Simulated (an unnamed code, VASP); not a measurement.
# Sr: VASP beside the unnamed code

```
Sr
1.0
     0.00000    3.01193    3.04235
     3.01193    0.00000    3.04235
     3.01193    3.01193    0.00000
Sr
1
Direct
  0.00000 0.00000 0.00000
```

Change from the starting cell: x and y stretched by -1 %, z held, crystal datasets.

Alike in both runs: task electric field gradients; functional PBE; k mesh 10 × 10 × 10; occupations fermi-dirac, width 0.08 eV; no spin polarisation.

```csv
,VASP,unnamed code
version,VASP 6.6.1,unnamed code
potentials or method,"VASP PAW PBE potentials, release 64 (Sr_sv), cutoff 520 eV","all-electron PAW with datasets made for the crystal, scalar-relativistic"
```

|  | VASP | unnamed code | unnamed code less VASP |
| --- | --- | --- | --- |
| pressure (GPa) | 0.0 | 0.0 | 0.00 |
| size of Vzz on the site where it differs most (V/Å²) | 0.2 | 0.2 | -0.03 |

The unnamed code ran all-electron here, and VASP with PAW potentials.

Time and hardware:

|  | VASP | unnamed code |
| --- | --- | --- |
| wall time | not given | 5.3 s |
| run on | 1 core | 1 thread |
| processor | Intel Xeon Platinum 8488C (Sapphire Rapids) | Arm Neoverse V1 |
| launch command | `mpirun -np 1 vasp_std > vasp.out` | `dft run input.yaml --threads 1 --pin off --max-ram 2048MiB --backend cpu --events-out ev --progress --plain --runs-dir out` |

Each time is that of a single run on a host shared with other jobs, which can slow it. A time includes anything else that the run computed. The unnamed code was a development build. These times show the scale of the cost.
